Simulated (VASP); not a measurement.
# Ti11B24 (a cell with a defect) in VASP: single point with PBE

Aim: the single point of Ti11B24 (a cell with a defect) with PBE.

Everything below comes from runs of VASP 6.6.1. Logs are shortened: lines on timing, memory, paths and dates and some standing lists are left out, and cuts for length are marked.

## (1) The cell of the first run

The cell holds a defect, 35 atoms: a = 6.064 Å, b = 9.095 Å, c = 6.448 Å, α = 90.00°, β = 90.00°, γ = 120.00°.

## (2) Single point, PBE

File INCAR:

```
PREC     = Accurate       # precision mode
ENCUT    = 420            # plane-wave cutoff, eV
EDIFF    = 1E-6           # SCF threshold, eV
ISMEAR   = 1              # smearing method
SIGMA    = 0.1            # smearing width, eV
LREAL    = Auto         
LASPH    = True           # aspherical terms in the spheres
NELM     = 120            # most SCF steps
ALGO     = Normal         # electronic algorithm
ISIF     = 2              # what is computed and relaxed
LWAVE    = False          # write WAVECAR
LCHARG   = False          # write CHGCAR
GGA      = PE             # functional
NBANDS   = 125            # bands
GGA_COMPAT= False
```

File KPOINTS:

```
regular mesh
0
Gamma
  3 2 2
```

File POSCAR:

```
Ti11B24
1.0
    6.0635047200      0.0000000600      0.0000000000
   -4.5476286100      7.8767236400      0.0000000000
    0.0000000000      0.0000000000      6.4483601600
Ti B
11 24
Direct
    0.0027212740      0.0040679350     -0.0004587213
   -0.1175301920     -0.0783390431      0.4998165301
    0.0069801960      0.3354096348     -0.0004263099
    0.0020420487      0.3337240355      0.4995797257
    0.0021318291      0.6627127266     -0.0003475302
    0.0067122617      0.6652312864      0.4996495109
    0.4994779096      0.0066484458     -0.0003687759
    0.4933088603      0.0019673117      0.4995387851
    0.4970351305      0.3327358036     -0.0004357697
    0.5032683427      0.3359693815      0.4995671644
    0.4956736871      0.6623752729     -0.0004097166
    0.1686357845      0.2241864855      0.2501632911
    0.3325412559      0.1128782754      0.2510047454
    0.1686305771      0.2241527151      0.7488553493
    0.3325268981      0.1128494563      0.7481644760
    0.1725601922      0.5575792919      0.2511271021
    0.3368995937      0.4465404831      0.2507705773
    0.1725847969      0.5575558050      0.7479352704
    0.3369121769      0.4465376901      0.7483522757
    0.1648681443      0.8896886968      0.2497234894
    0.3350475820      0.7785843785      0.2496042343
    0.1649599047      0.8896786672      0.7494531757
    0.3351249554      0.7785386742      0.7494714749
    0.6680457461      0.2237017624      0.2513116451
    0.8334768059      0.1103901812      0.2502164829
    0.6680450344      0.2236766250      0.7477373906
    0.8335024962      0.1103914508      0.7489254446
    0.6690944593      0.5575462795      0.2494896315
    0.8374454916      0.4465772967      0.2507899621
    0.6691169354      0.5575278708      0.7495842168
    0.8374578560      0.4465460654      0.7484172534
    0.6606224438      0.8904355771      0.2226384638
    0.8352718632      0.7746522829      0.2229174494
    0.6605631087      0.8904556362      0.7766962260
    0.8354969082      0.7745448779      0.7765572759
```

Potentials or basis: VASP PAW PBE potentials, release 64 (Ti_sv, B).

Command:

```bash
cat potpaw_PBE.64/Ti_sv/POTCAR potpaw_PBE.64/B/POTCAR > POTCAR
mpirun -np 1 vasp_std > vasp.out
```

OUTCAR:

```text
PREC = Accurate
   ENCUT = 420
   EDIFF = 1E-6
   ISMEAR = 1
   LREAL = Auto
   LASPH = True
   NELM = 120
   ISIF = 2
   GGA = PE

 ion  position               nearest neighbor table
   1  0.003  0.004  1.000-  34 2.30  32 2.30  35 2.31  33 2.31  27 2.36  25 2.37  12 2.37  14 2.37
                            15 2.37  13 2.37  22 2.38  20 2.38
   2  0.882  0.922  0.500-  35 2.16  33 2.16  34 2.17  32 2.17  22 2.47  20 2.47  27 2.47  25 2.48
                             6 2.79   8 2.80
   3  0.007  0.335  1.000-  12 2.36  14 2.36  17 2.37  19 2.37  16 2.39  18 2.39  31 2.40  29 2.40
                            25 2.40  27 2.40  24 2.41  26 2.41
   4  0.002  0.334  0.500-  14 2.37  12 2.37  26 2.37  24 2.37  31 2.38  29 2.38  19 2.38  17 2.38
                            18 2.38  16 2.38  27 2.38  25 2.38
   5  0.002  0.663  1.000-  35 2.27  33 2.27  29 2.35  31 2.35  16 2.37  18 2.37  21 2.38  28 2.38
                            30 2.38  23 2.38  20 2.41  22 2.41
   6  0.007  0.665  0.500-  18 2.35  16 2.35  31 2.35  29 2.35  23 2.36  21 2.36  22 2.39  20 2.39
                            30 2.40  28 2.40  35 2.51  33 2.51   2 2.79
   7  0.499  0.007  1.000-  34 2.27  32 2.27  24 2.36  26 2.36  13 2.36  15 2.36  20 2.39  22 2.39
                            25 2.39  27 2.39  21 2.41  23 2.41
   8  0.493  0.002  0.500-  13 2.35  15 2.35  20 2.36  22 2.36  26 2.37  24 2.37  21 2.39  23 2.39
                            25 2.40  27 2.40  32 2.51  34 2.51   2 2.80
   9  0.497  0.333  1.000-  12 2.36  14 2.36  15 2.37  13 2.37  19 2.38  17 2.38  24 2.39  26 2.39
                            28 2.39  30 2.39  31 2.41  29 2.41
  10  0.503  0.336  0.500-  19 2.37  17 2.37  26 2.37  24 2.37  30 2.38  28 2.38  29 2.38  31 2.38
                            13 2.38  15 2.38  14 2.38  12 2.38
  11  0.496  0.662  1.000-  35 2.29  33 2.29  34 2.30  32 2.30  16 2.35  18 2.35  17 2.35  19 2.35
                            28 2.37  30 2.37  23 2.39  21 2.39
  12  0.169  0.224  0.250-  13 1.74  17 1.75  25 1.76   9 2.36   3 2.36   4 2.37   1 2.37  10 2.38
[... 43 lines left out ...]
  34  0.661  0.890  0.777-  23 1.72  27 1.74  35 1.83   2 2.17   7 2.27   1 2.30  11 2.30   8 2.51

  35  0.835  0.775  0.777-  30 1.72  22 1.74  34 1.83   2 2.16   5 2.27  11 2.29   1 2.31   6 2.51

  LATTYP: Found a simple monoclinic cell.
 ALAT       =     6.0635047200
 B/A-ratio  =     1.0634707909
 C/A-ratio  =     1.3228756557
 COS(beta)  =    -0.1889822375

  Lattice vectors:

 A1 = (   6.0635047200,   0.0000000600,   0.0000000000)
 A2 = (   0.0000000000,   0.0000000000,   6.4483601600)
 A3 = (  -1.5158761100,  -7.8767237000,   0.0000000000)

Analysis of symmetry for initial positions (statically):
=====================================================================
 Subroutine PRICEL returns:
 Original cell was already a primitive cell.

 Routine SETGRP: Setting up the symmetry group for a
 simple monoclinic supercell.
[... 199 lines left out ...]
   NUPDOWN=      -1.0000    fix difference up-down
   EMIN   =  10.00;   EMAX   =-10.00  energy-range for DOS
   EFERMI =   0.00;   METHOD = LEGACY
   ISMEAR =     1;   SIGMA  =   0.10  broadening in eV -4-tet -1-fermi 0-gaus
   EFERMI_NEDOS =   21; number of points for ismear=-14 and -15
   IALGO  =     38    algorithm
   IMIX   =      4    mixing-type and parameters
     AMIX     =   0.40;   BMIX     =  1.00
     AMIX_MAG =   1.60;   BMIX_MAG =  1.00
  volume/ion in A,a.u.               =       8.80        59.38
  Fermi-wavevector in a.u.,A,eV,Ry     =   1.427070  2.696772 27.708665  2.036529
  Thomas-Fermi vector in A             =   2.547279
   LORBIT       =      0    0 simple, 1 ext, 2 COOP (PROOUT), +10 PAW based schemes
   GGA     = PE    functional components
   LHFCALC =     F    Hartree Fock is set to
   AEXX    =    0.0000 exact exchange contribution
   IVDW    =     0    specifies the selected vdW correction
   LEPSILON=     F    determine dielectric tensor
   LRPA    =     F    only Hartree local field effects (RPA)
 non-spin polarized calculation
 Methfessel and Paxton  Order N= 1 SIGMA  =   0.10
  energy-cutoff  :      420.00
  volume of cell :      307.98
 maximum number of plane-waves:      6048
 NGX is ok and might be reduce to    42
   NGX = 21   NGY = 31   NGZ = 21

 number of electron     204.0000006 magnetization

 Free energy of the ion-electron system (eV)
  ---------------------------------------------------
  ext. energy  EPLUGINS =         0.00000000
  ---------------------------------------------------
  free energy    TOTEN  =      -276.60384973 eV

  energy without entropy =     -276.59777377  energy(sigma->0) =     -276.60182441

 E-fermi :   9.0992     XC(G=0): -12.4700

 val. band max:        9.0926343948   @ k =   0.3333   0.0000   0.5000
 cond. band min:       9.1155979450   @ k =   0.3333   0.5000   0.5000
 fundamental gap:      0.0229635502
 Fermi energy:         9.0991994734

 k-point     1 :       0.0000    0.0000    0.0000
  band No.  band energies     occupation
      1     -47.9077      2.00000
      2     -47.7664      2.00000
      3     -47.7224      2.00000
      4     -47.6950      2.00000
      5     -47.6870      2.00000
      6     -47.6703      2.00000
[... 925 lines left out ...]
    113      10.7942     -0.00000
    114      10.8534     -0.00000
 [bands above 114 left out]

------------------------ aborting loop because EDIFF is reached ----------------------------------------

  FORCE on cell =-STRESS in cart. coord.  units (eV):
  Direction    XX          YY          ZZ          XY          YZ          ZX
  --------------------------------------------------------------------------------------
  -------------------------------------------------------------------------------------
  Total        0.4397773      1.7314036      6.8860006     -0.6392177     -0.0039367      0.0094667
  in kB        2.2878356      9.0072098     35.8227580     -3.3253759     -0.0204797      0.0492480
  external PRESSURE =      15.7059345 kB  Pullay stress =       0.0000000 kB

 VOLUME and BASIS-vectors are now :
 -----------------------------------------------------------------------------
  energy-cutoff  :      420.00
  volume of cell :      307.98
      direct lattice vectors                 reciprocal lattice vectors
     6.063504720  0.000000060  0.000000000     0.164921121  0.095217255  0.000000000
    -4.547628610  7.876723640  0.000000000    -0.000000001  0.126956339  0.000000000
     0.000000000  0.000000000  6.448360160     0.000000000  0.000000000  0.155078187

 POSITION                                       TOTAL-FORCE (eV/Angst)
 -----------------------------------------------------------------------------------
     -0.00200      0.03204      6.44540        -0.121465     -0.193488      0.004896
      1.15949      7.25967      3.22300         2.744659      4.634821     -0.014460
     -1.48299      2.64193      6.44561        -0.044767     -0.154545     -0.001371
     -1.50527      2.62865      3.22147        -0.091625     -0.020878     -0.001781
     -3.00084      5.22001      6.44612        -0.206711     -0.062263     -0.001517
     -2.98452      5.23984      3.22192        -0.343729     -0.061393     -0.006571
[... 27 lines left out ...]
     -0.04413      7.01387      5.00842         0.001954     -0.314192     -0.564575
      1.54370      6.10088      5.00752        -0.335755     -0.159131     -0.530096
 -----------------------------------------------------------------------------------
    total drift:                               -0.000596      0.002779     -0.000990

  FREE ENERGIE OF THE ION-ELECTRON SYSTEM (eV)
  ---------------------------------------------------
  free  energy   TOTEN  =      -276.6038497337 eV

  energy  without entropy=     -276.5977737735  energy(sigma->0) =     -276.60182441
```

OSZICAR:

```text
N       E                     dE             d eps       ncg     rms          rms(c)
DAV:   1     0.257197585420E+04    0.25720E+04   -0.81643E+04  2000   0.165E+03
DAV:   2     0.125610803615E+03   -0.24464E+04   -0.23585E+04  2000   0.550E+02
DAV:   3    -0.291311975636E+03   -0.41692E+03   -0.40465E+03  2746   0.202E+02
[... 12 lines left out ...]
DAV:  16    -0.276603832540E+03    0.50744E-05   -0.24352E-04  2664   0.107E-01    0.220E-02
DAV:  17    -0.276603846209E+03   -0.13669E-04   -0.54065E-05  2680   0.388E-02    0.885E-03
DAV:  18    -0.276603847673E+03   -0.14644E-05   -0.80691E-06  2416   0.211E-02    0.607E-03
DAV:  19    -0.276603849396E+03   -0.17227E-05   -0.26427E-06  1808   0.102E-02    0.222E-03
DAV:  20    -0.276603849734E+03   -0.33807E-06   -0.65548E-07  1328   0.505E-03
   1 F= -.27660385E+03 E0= -.27660182E+03  d E =-.607596E-02
```

It took 17 min on 1 thread of Oxide Virtual Turin-like, shared host; peak memory 0.39 GiB.

Results:

* Free energy: -276.6038 eV
* Pressure: 1.6 GPa
* Largest force: 5.387 eV/Å
* Band gap on the k mesh: zero (bands 102 and 103 overlap by 0.04 eV)

Forces on the atoms (eV/Å):
```
Ti  -0.121 -0.193  0.005
Ti   2.745  4.635 -0.014
Ti  -0.045 -0.155 -0.001
Ti  -0.092 -0.021 -0.002
Ti  -0.207 -0.062 -0.002
Ti  -0.344 -0.061 -0.007
Ti   0.009 -0.178 -0.004
Ti   0.154 -0.317  0.004
Ti  -0.026 -0.127  0.000
Ti   0.022 -0.182  0.000
Ti  -0.140 -0.186  0.000
B   -0.077 -0.125  0.032
B   -0.057 -0.188  0.018
B   -0.078 -0.124 -0.024
B   -0.055 -0.188 -0.021
B   -0.043  0.013  0.029
B   -0.014 -0.023  0.052
B   -0.043  0.015 -0.022
B   -0.013 -0.024 -0.053
B   -0.049 -0.161 -0.085
B   -0.201 -0.141 -0.098
B   -0.048 -0.163  0.089
B   -0.206 -0.139  0.102
B   -0.033 -0.100  0.014
B   -0.087 -0.100 -0.048
B   -0.034 -0.099 -0.007
B   -0.091 -0.101  0.050
B   -0.041 -0.194 -0.073
B   -0.044 -0.081 -0.018
B   -0.042 -0.195  0.079
B   -0.046 -0.080  0.016
B   -0.007 -0.311  0.567
B   -0.314 -0.172  0.516
B    0.002 -0.314 -0.565
B   -0.336 -0.159 -0.530
```

Caveat: the k points lie up to 0.49 Å⁻¹ apart.

The gap in the log of VASP goes by the Fermi energy; the results here count the filled bands.